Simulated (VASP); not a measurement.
The system is YbSi.

```xyz
2
Lattice="3.4959 0.0000 0.0000 0.0000 3.4959 0.0000 0.0000 0.0000 3.4959" Properties=species:S:1:pos:R:3 pbc="T T T"
Yb    0.0000    0.0000    0.0000
Si    1.7479    1.7479    1.7479
```

Base run:

- Program: VASP 6.6.1
- Functional: PBE
- Potentials or basis: VASP PAW PBE potentials, release 64 (Yb, Si)
- Cutoff: 600 eV
- k mesh: 10 × 10 × 10
- Occupations: gaussian, width 0.05 eV
- Spin: no spin polarisation

Its results: band gap on the k mesh zero (bands 14 and 15 overlap by 1.28 eV); pressure 0.3 GPa.

The run is repeated on the same cell with these changes: functional from PBE to LDA. What comes out?

Band gap on the k mesh zero (bands 14 and 15 overlap by 1.21 eV); pressure -6.5 GPa.

LDA binds more tightly than PBE, so the same cell stands under less pressure.

Caveats: spin-orbit coupling is left out, which moves the levels of the heavy elements; the cell stands under tension (at least some runs); the PAW data sets were made with another functional, which shifts forces and pressure a little (at least some runs).

Wall-clock times with 2 atoms in the input: LDA single point, 2.5 min; PBE single point, 3 min. They ran on one MPI rank of Intel Xeon 8481C. Launch command: `mpirun -np 1 vasp_std > vasp.out`. Each time covers all that its run computed. The hosts were shared, so the times are rough.
